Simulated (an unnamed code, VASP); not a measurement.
# Al2Au: VASP beside the unnamed code

The input INCAR:

```
SYSTEM = Al2Au
  ALGO = Normal
  EDIFF = 1E-7
  EDIFFG = -0.002
  ENCUT = 500
  GGA_COMPAT = .FALSE.
  IBRION = 2
  ISIF = 3
  ISMEAR = 0
  LASPH = .TRUE.
  LCHARG = .FALSE.
  LREAL = .FALSE.
  LWAVE = .FALSE.
  NELM = 120
  NELMIN = 4
  NSW = 100
  PREC = Accurate
  SIGMA = 0.1
```

File KPOINTS:

```
k-points
0
G
  10 10 10
  0 0 0
```

Contents of POSCAR:

```
Al2Au
1.0
    0.0000000000      3.0023346600      3.0023346600
    3.0023346600      0.0000000000      3.0023346600
    3.0023346600      3.0023346600      0.0000000000
Al Au
2 1
Direct
    0.2500000000      0.2500000000      0.2500000000
    0.7500000000      0.7500000000      0.7500000000
    0.0000000000      0.0000000000      0.0000000000
```

Input for the unnamed code:

```yaml
crystal:
  lattice:
    - [0.0, 3.00233466, 3.00233466]
    - [3.00233466, 0.0, 3.00233466]
    - [3.00233466, 3.00233466, 0.0]
  atoms:
    - { symbol: Al, position: [0.25, 0.25, 0.25] }
    - { symbol: Al, position: [0.75, 0.75, 0.75] }
    - { symbol: Au, position: [0.0, 0.0, 0.0] }
basis:
  ecutwfc: 420
kpoints:
  mp_grid: { grid: [10, 10, 10] }
hamiltonian:
  xc: lda
  pseudopotentials: { kind: paw, paw: { folder: soft_1 } }
scf:
  occupations: { method: gaussian, width: 0.1 }
output:
  forces: true
  stress: true
  eigenvalues: true
relax:
  adjacent_minimum: "off"
  f_tol: 0.002
  max_steps: 80
  cell: { stress_tol: 0.02 }
```

Alike in both runs: task relaxation of cell and atoms; functional LDA; k mesh 10 × 10 × 10; occupations gaussian, width 0.1 eV; no spin polarisation.

|  | VASP | unnamed code |
| --- | --- | --- |
| version | VASP 6.6.1 | unnamed code |
| potentials or method | VASP PAW LDA potentials, release 64 (Al, Au) | scalar-relativistic, plane waves, PAW |
| plane-wave cutoff (eV) | 500 | 420 |
| valence electrons in the cell | 17 | 25 |

|  | VASP | unnamed code | unnamed code less VASP |
| --- | --- | --- | --- |
| gap on the k mesh at the Fermi level, each at its own relaxed structure (eV) | none | none | - |
| relaxed volume (Å³/atom) | 17.65 | 17.61 | -0.036 |
| relaxed length of the cell vector where the two differ most in proportion (Å) | 4.215 | 4.212 | -0.0029 |

The unnamed code warns that its potentials were made for another functional, while VASP's fit it. LDA's correlation is that of Perdew and Zunger in VASP and of Perdew and Wang (1992) in the unnamed code. A gap of «none» marks a metal or a gap that the smearing closes. VASP's potentials hold 17 valence electrons a cell and the unnamed code's 25, so a difference there can come from the potentials and not from the codes.

Neither program's run includes spin-orbit coupling.

Run times:

|  | VASP | unnamed code |
| --- | --- | --- |
| wall time | not given | 4.9 s |
| run on | 1 core | 2 threads |
| processor | Intel Xeon 8481C | Intel Xeon at 2.3 GHz |
| launch command | `mpirun -np 1 vasp_std > vasp.out` | `dft run input.yaml --threads 2 --pin off --max-ram 6144MiB --backend cpu --events-out ev --progress --plain --runs-dir out` |

Each run was timed once on a shared host, so it is rough. The unnamed code's time covers its whole relaxation, of 5 steps. The unnamed code was a development build.
